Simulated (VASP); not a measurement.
# As in VASP: single point with PBE+D3(BJ)

Aim: the single point of As with PBE+D3(BJ).

Everything below comes from runs of VASP 6.6.1. Logs are shortened: lines on timing, memory, paths and dates and some standing lists are left out, and cuts for length are marked.

## (1) The cell of the first run

The cell holds a slab with vacuum, 2 atoms: a = 3.571 Å, b = 3.571 Å, c = 24.026 Å, α = 90.00°, β = 90.00°, γ = 120.00°.

## (2) Single point, PBE+D3(BJ)

INCAR

```
PREC = Accurate
ENCUT = 400
EDIFF = 1E-6
ISMEAR = 0
SIGMA = 0.04
LREAL = F
LASPH = T
NELM = 120
ALGO = Normal
ISIF = 2
LWAVE = F
LCHARG = F
LDIPOL = T
IDIPOL = 3
DIPOL = 0.5 0.5 0.677
GGA = PE
IVDW = 12
NBANDS = 12
GGA_COMPAT = F
NELMDL = -8
```

KPOINTS

```
regular mesh
0
Gamma
  12 12 1
```

POSCAR

```
As
1.0
    3.5708955074      0.0000000000      0.0000000000
   -1.7854477537      3.0924862237      0.0000000000
    0.0000000000      0.0000000000     24.0261925756
As
2
Direct
    0.3333333333      0.6666666667      0.6479775483
    0.6666666667      0.3333333333      0.7060832437
```

Potentials or basis: VASP PAW PBE potentials, release 64 (As).

On the command line:

```
$ cat potpaw_PBE.64/As/POTCAR > POTCAR
$ mpirun -np 1 vasp_std > vasp.out
```

OUTCAR:

```text
PREC = Accurate
   ENCUT = 400
   EDIFF = 1E-6
   ISMEAR = 0
   LREAL = F
   LASPH = T
   NELM = 120
   ISIF = 2
   GGA = PE
   IVDW = 12
   NELMDL = -8
 IVDW          = 12

 ion  position               nearest neighbor table
   1  0.333  0.667  0.648-   2 2.49   2 2.49   2 2.49
   2  0.667  0.333  0.706-   1 2.49   1 2.49   1 2.49

  LATTYP: Found a hexagonal cell.
 ALAT       =     3.5708955074
 C/A-ratio  =     6.7283381790

  Lattice vectors:

 A1 = (   3.5708955074,   0.0000000000,   0.0000000000)
 A2 = (  -1.7854477537,   3.0924862237,   0.0000000000)
 A3 = (   0.0000000000,   0.0000000000,  24.0261925756)

Analysis of symmetry for initial positions (statically):
=====================================================================
 Subroutine PRICEL returns:
 Original cell was already a primitive cell.

 Routine SETGRP: Setting up the symmetry group for a
 hexagonal supercell.

 Subroutine GETGRP returns: Found 12 space group operations
 (whereof  6 operations were pure point group operations)
 out of a pool of 24 trial point group operations.

The static configuration has the point symmetry C_3v.
 The point group associated with its full space group is D_3d.

Analysis of symmetry for dynamics (positions and initial velocities):
=====================================================================
 Subroutine PRICEL returns:
 Original cell was already a primitive cell.

 Routine SETGRP: Setting up the symmetry group for a
 hexagonal supercell.

 Subroutine GETGRP returns: Found 12 space group operations
 (whereof  6 operations were pure point group operations)
 out of a pool of 24 trial point group operations.

The dynamic configuration has the point symmetry C_3v.
 The point group associated with its full space group is D_3d.

 Subroutine INISYM returns: Found 12 space group operations
 (whereof  6 operations are pure point group operations),
 and found     1 'primitive' translations

----------------------------------------------------------------------------------------

                                     Primitive cell

  volume of cell :     265.3199

  direct lattice vectors                    reciprocal lattice vectors
     3.570895507  0.000000000  0.000000000     0.280041798  0.161682208  0.000000000
    -1.785447754  3.092486224  0.000000000     0.000000000  0.323364415  0.000000000
     0.000000000  0.000000000 24.026192576     0.000000000  0.000000000  0.041621243

  length of vectors
     3.570895507  3.570895507 24.026192576     0.323364415  0.323364415  0.041621243

  position of ions in fractional coordinates (direct lattice)
[... 92 lines left out ...]
     AMIX     =   0.40;   BMIX     =  1.00
     AMIX_MAG =   1.60;   BMIX_MAG =  1.00
  volume/ion in A,a.u.               =     132.66       895.23
  Fermi-wavevector in a.u.,A,eV,Ry     =   0.548889  1.037251  4.099158  0.301280
  Thomas-Fermi vector in A             =   1.579779
   LORBIT       =      0    0 simple, 1 ext, 2 COOP (PROOUT), +10 PAW based schemes
   GGA     = PE    functional components
   LHFCALC =     F    Hartree Fock is set to
   AEXX    =    0.0000 exact exchange contribution
   IVDW    =    12    specifies the selected vdW correction
   LEPSILON=     F    determine dielectric tensor
   LRPA    =     F    only Hartree local field effects (RPA)
 non-spin polarized calculation
 Gauss-broadening in eV      SIGMA  =   0.04
  energy-cutoff  :      400.00
  volume of cell :      265.32
 maximum number of plane-waves:      4852
 NGX is ok and might be reduce to    24

 dipolmoment           0.000000      0.000000     -0.000000 electrons x Angstroem

 number of electron      10.0000000 magnetization

 dipolmoment           0.000000      0.000000      0.000001 electrons x Angstroem

 Free energy of the ion-electron system (eV)
  ---------------------------------------------------
  ext. energy  EPLUGINS =         0.00000000
  ---------------------------------------------------
  free energy    TOTEN  =        -9.32792113 eV

  energy without entropy =       -9.32792113  energy(sigma->0) =       -9.32792113

 E-fermi :  -3.5100     XC(G=0):  -2.1941

 val. band max:       -3.7016701658   @ k =   0.0000   0.0000   0.0000
 cond. band min:      -2.1437970046   @ k =   0.3333   0.0000   0.0000
 fundamental gap:      1.5578731612
 Fermi energy:        -3.5100227381

 k-point     1 :       0.0000    0.0000    0.0000
  band No.  band energies     occupation
      1     -17.3849      2.00000
      2     -10.9709      2.00000
      3      -4.3816      2.00000
      4      -3.7017      2.00000
      5      -3.7017      2.00000
      6      -1.6632      0.00000
      7      -0.1776      0.00000
      8      -0.1776      0.00000
      9       1.0694      0.00000
     10       1.3190      0.00000
     11       1.8440      0.00000
     12       2.2221      0.00000
[... 256 lines left out ...]
 k-point    19 :       0.3333    0.3333    0.0000
  band No.  band energies     occupation
      1     -13.7352      2.00000
      2     -13.7352      2.00000
      3      -8.2208      2.00000
      4      -5.7799      2.00000
      5      -5.7799      2.00000
      6      -1.8027      0.00000
      7       0.8506      0.00000
      8       0.8506      0.00000
      9       4.3440      0.00000
     10       5.2746      0.00000
     11       5.2746      0.00000
     12       6.0474      0.00000

------------------------ aborting loop because EDIFF is reached ----------------------------------------

 vacuum level on the upper side and lower side of the slab       (xc-potential included)        -0.010        -0.010

 Edisp (eV)   -0.42387

 E8    (eV) :    -0.1923

  FORCE on cell =-STRESS in cart. coord.  units (eV):
  Direction    XX          YY          ZZ          XY          YZ          ZX
  --------------------------------------------------------------------------------------
  -------------------------------------------------------------------------------------
  Total       0.08619     0.08619     0.15823     0.00000     0.00000     0.00000
  in kB       0.52050     0.52050     0.95547     0.00000     0.00000     0.00000
  external pressure =        0.67 kB  Pullay stress =        0.00 kB

 VOLUME and BASIS-vectors are now :
 -----------------------------------------------------------------------------
  energy-cutoff  :      400.00
  volume of cell :      265.32
      direct lattice vectors                 reciprocal lattice vectors
     3.570895507  0.000000000  0.000000000     0.280041798  0.161682208  0.000000000
    -1.785447754  3.092486224  0.000000000     0.000000000  0.323364415  0.000000000
     0.000000000  0.000000000 24.026192576     0.000000000  0.000000000  0.041621243

 POSITION                                       TOTAL-FORCE (eV/Angst)
 -----------------------------------------------------------------------------------
     -0.00000      2.06166     15.56843         0.000000      0.000000     -0.118937
      1.78545      1.03083     16.96449        -0.000000      0.000000      0.118937
 -----------------------------------------------------------------------------------
    total drift:                               -0.000000     -0.000000      0.000003

  FREE ENERGIE OF THE ION-ELECTRON SYSTEM (eV)
  ---------------------------------------------------
  free  energy   TOTEN  =        -9.7517904585 eV

  energy  without entropy=       -9.7517904585  energy(sigma->0) =       -9.75179046

 vacuum level on the upper side and lower side of the slab         1.579         1.579
```

Wall time 56 s (1 thread of Intel Xeon 8481C, shared host); peak memory 0.29 GiB.

Results:

| Quantity | Value |
| --- | --- |
| Free energy | -9.7518 eV |
| Largest force | 0.119 eV/Å |
| Band gap on the k mesh | 1.56 eV (least direct gap 2.04 eV) |
| Dispersion energy per atom | -0.212 eV |

Forces in eV/Å, atoms in the order of the input:
```
As   0.000  0.000 -0.119
As   0.000  0.000  0.119
```
